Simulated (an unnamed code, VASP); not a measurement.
**One calculation of BeZn2Te3, two programs**

```xyz
6
Lattice="4.2534 0.0000 0.0000 -2.1267 3.6836 0.0000 0.0000 0.0000 10.4194" Properties=species:S:1:pos:R:3 pbc="T T T"
Be    0.0000    2.4557    6.9492
Zn    0.0000    0.0000   10.3574
Zn    2.1267    1.2279    3.5542
Te    0.0000    2.4557    9.3961
Te    2.1267    1.2279    6.2232
Te    0.0000    0.0000    2.5927
```

Alike in both runs: task relaxation of cell and atoms; functional PBE; k mesh 6 × 6 × 4; occupations gaussian, width 0.02 eV; no spin polarisation.

|  | VASP | unnamed code |
| --- | --- | --- |
| version | VASP 6.6.1 | unnamed code |
| potentials or method | VASP PAW PBE potentials, release 64 (Be, Zn, Te) | scalar-relativistic, plane waves, PAW |
| plane-wave cutoff (eV) | 600 | 420 |
| valence electrons in the cell | 44 | 74 |

The unnamed code gave:

| Quantity | Value |
| --- | --- |
| gap on the k mesh at the Fermi level, each at its own relaxed structure (eV) | 1.61 |
| relaxed volume (Å³/atom) | 27.21 |
| relaxed length of the cell vector where the two differ most in proportion (Å) | 4.251 |

Problem. What did VASP give for the same quantities?

Solution. gap on the k mesh at the Fermi level, each at its own relaxed structure (eV): 1.60; relaxed volume (Å³/atom): 27.27; relaxed length of the cell vector where the two differ most in proportion (Å): 4.254.

VASP's potentials hold 44 valence electrons a cell and the unnamed code's 74, so a difference there can come from the potentials and not from the codes.

Neither program's run includes spin-orbit coupling.

Cost of the runs:

- unnamed code: 34 s of wall time on 1 thread of an Intel Xeon 6975P-C (Granite Rapids), started by `dft run input.yaml --threads 1 --pin off --max-ram 2560MiB --backend cpu --events-out ev --progress --plain --runs-dir out`.

Each run was timed once on a host shared with other jobs, which can slow it. The unnamed code's time covers its whole relaxation, of 4 steps. The unnamed code was a development build.
